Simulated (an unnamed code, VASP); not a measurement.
**Two plane-wave programs on LiF**

File INCAR:

```
ALGO     = Normal         # electronic algorithm
EDIFF    = 1E-6           # SCF threshold, eV
EDIFFG   = -0.04          # ionic threshold
ENCUT    = 600            # plane-wave cutoff, eV
GGA      = PE             # functional
IBRION   = 2              # ionic algorithm
ISIF     = 3              # what is computed and relaxed
ISMEAR   = 0              # smearing method
LASPH    = T              # aspherical terms in the spheres
LCHARG   = F              # write CHGCAR
LREAL    = F              # projectors in reciprocal space
LWAVE    = F              # write WAVECAR
NELM     = 100            # most SCF steps
NSW      = 90             # ionic steps
PREC     = Accurate       # precision mode
SIGMA    = 0.1            # smearing width, eV
```

Contents of KPOINTS:

```
k-points
0
Gamma
  6 6 6
```

File POSCAR:

```
LiF
1.0
    2.1905567300      1.2647185200      3.2683533100
   -2.1905567300      1.2647185200      3.2683533100
    0.0000000000     -2.5294370400      3.2683533100
Li F
3 3
Direct
    0.0000000000      0.0000000000      0.5000000000
    0.5000000000      0.0000000000      0.0000000000
    0.0000000000      0.5000000000      0.0000000000
    0.5000000000      0.5000000000      0.0000000000
    0.0000000000      0.5000000000      0.5000000000
    0.5000000000      0.0000000000      0.5000000000
```

Input for the unnamed code:

```yaml
crystal:
  lattice:
    - [2.19055673, 1.26471852, 3.26835331]
    - [-2.19055673, 1.26471852, 3.26835331]
    - [0.0, -2.52943704, 3.26835331]
  atoms:
    - { symbol: Li, position: [0.0, 0.0, 0.5] }
    - { symbol: Li, position: [0.5, 0.0, 0.0] }
    - { symbol: Li, position: [0.0, 0.5, 0.0] }
    - { symbol: F, position: [0.5, 0.5, 0.0] }
    - { symbol: F, position: [0.0, 0.5, 0.5] }
    - { symbol: F, position: [0.5, 0.0, 0.5] }
basis:
  ecutwfc: 420
kpoints:
  mp_grid: { grid: [6, 6, 6] }
hamiltonian:
  xc: pbe
scf:
  occupations: { method: gaussian, width: 0.1 }
  lower_state_search: "off"
output:
  forces: true
  stress: true
  eigenvalues: true
relax:
  adjacent_minimum: "off"
  f_tol: 0.04
  max_steps: 70
  cell: { stress_tol: 0.4 }
```

Alike in both runs: task relaxation of cell and atoms; functional PBE; k mesh 6 × 6 × 6; occupations gaussian, width 0.1 eV; no spin polarisation.

|  | VASP | unnamed code |
| --- | --- | --- |
| version | VASP 6.6.1 | unnamed code |
| potentials or method | VASP PAW PBE potentials, release 64 (Li_sv, F) | scalar-relativistic, plane waves, PAW |
| plane-wave cutoff (eV) | 600 | 420 |
| valence electrons in the cell | 30 | 30 |

```tsv
	VASP	unnamed code	unnamed code less VASP
gap on the k mesh at the Fermi level, each at its own relaxed structure (eV)	3.24	3.35	+0.111
relaxed volume (Å³/atom)	9.64	10.18	+0.537
relaxed length of the cell vector where the two differ most in proportion (Å)	3.873	3.938	+0.0651
```

One of these differences is far larger than is usual between the two programs; its cause wasn't traced.

Noted on VASP's run: the cutoff is under 1.25 times that of the potentials, so the pressure is a little rough.

Run times:

- unnamed code: 78 s of wall time on 1 thread of an Intel Xeon at 2.5 GHz (Skylake/Cascade Lake), started by `dft run input.yaml --threads 1 --pin off --max-ram 2560MiB --backend cpu --events-out ev --progress --plain --runs-dir out`.

Each time is that of a single run on a host shared with other jobs, which can slow it. The unnamed code's time covers its whole relaxation, of 16 steps. The unnamed code was a development build.
